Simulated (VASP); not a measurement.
Li: relaxation of volume and atoms at fixed shape with PBEsol

Crystal: Li.

```xyz
1
Lattice="-1.7547 1.7547 1.7547 1.7547 -1.7547 1.7547 1.7547 1.7547 -1.7547" Properties=species:S:1:pos:R:3 pbc="T T T"
Li    0.0000    0.0000    0.0000
```

| Item | Value |
| --- | --- |
| Program | VASP 6.6.1 |
| Task | relaxation of volume and atoms at fixed shape |
| Functional | PBEsol |
| Potentials or basis | VASP PAW PBE potentials, release 64 (Li_sv) |
| Cutoff | 750 eV |
| k mesh | 8 × 8 × 8 |
| Occupations | fermi-dirac, width 0.05 eV |
| Spin | no spin polarisation |
| Dipole correction | no |
| Further INCAR settings | ALGO = Normal; EDIFF = 1e-07; IBRION = 2; EDIFFG = -0.02; NSW = 60; ISIF = 8 |

```
Relaxed volume                        : 20.37 Å³/atom
Relaxed cell                          : a = 2.980 Å, b = 2.980 Å, c = 2.980 Å, α = 109.47°, β = 109.47°, γ = 109.47°
Space group after relaxing (to 0.1 Å) : Im-3m (No. 229)
Energy gained by relaxing             : 4.0 meV/atom
Ionic steps                           : 3
Pressure after relaxing               : -0.1 GPa
Band gap on the k mesh                : zero (an odd number of electrons rules out a gap without spin polarisation)
```

Step by step:
| step | energy change (eV) | largest force (eV/Å) | pressure (GPa) | volume (Å³) |
| --- | --- | --- | --- | --- |
| 1 | 0.0000 | 0.0000 | -0.87 | 21.61 |
| 2 | -0.0018 | 0.0000 | -0.67 | 21.24 |
| 3 | -0.0040 | 0.0000 | -0.12 | 20.37 |

Final structure:
```yaml
crystal:
  lattice:
    - [-1.72040, 1.72040, 1.72040]
    - [1.72040, -1.72040, 1.72040]
    - [1.72040, 1.72040, -1.72040]
  atoms:
    - { symbol: Li, position: [0.00000, 0.00000, 0.00000] }
```

Levels at points of the mesh, in eV from the Fermi level:
| k point | band 1 | band 2 | band 3 | band 4 |
| --- | --- | --- | --- | --- |
| (0.00, 0.00, 0.00) | -45.95 | -3.60 | 14.54 | 14.54 |
| (0.50, 0.00, 0.00) | -45.93 | 0.21 | 3.20 | 10.31 |
| (0.50, 0.50, 0.50) | -45.92 | 5.47 | 5.47 | 5.47 |

Run time: 6.9 s on 1 thread of Intel(R) Xeon(R) Processor (Emerald Rapids), with other jobs on the host, peak memory 0.14 GiB.

Caveat: the PAW data sets were made with another functional, which shifts forces and pressure a little.
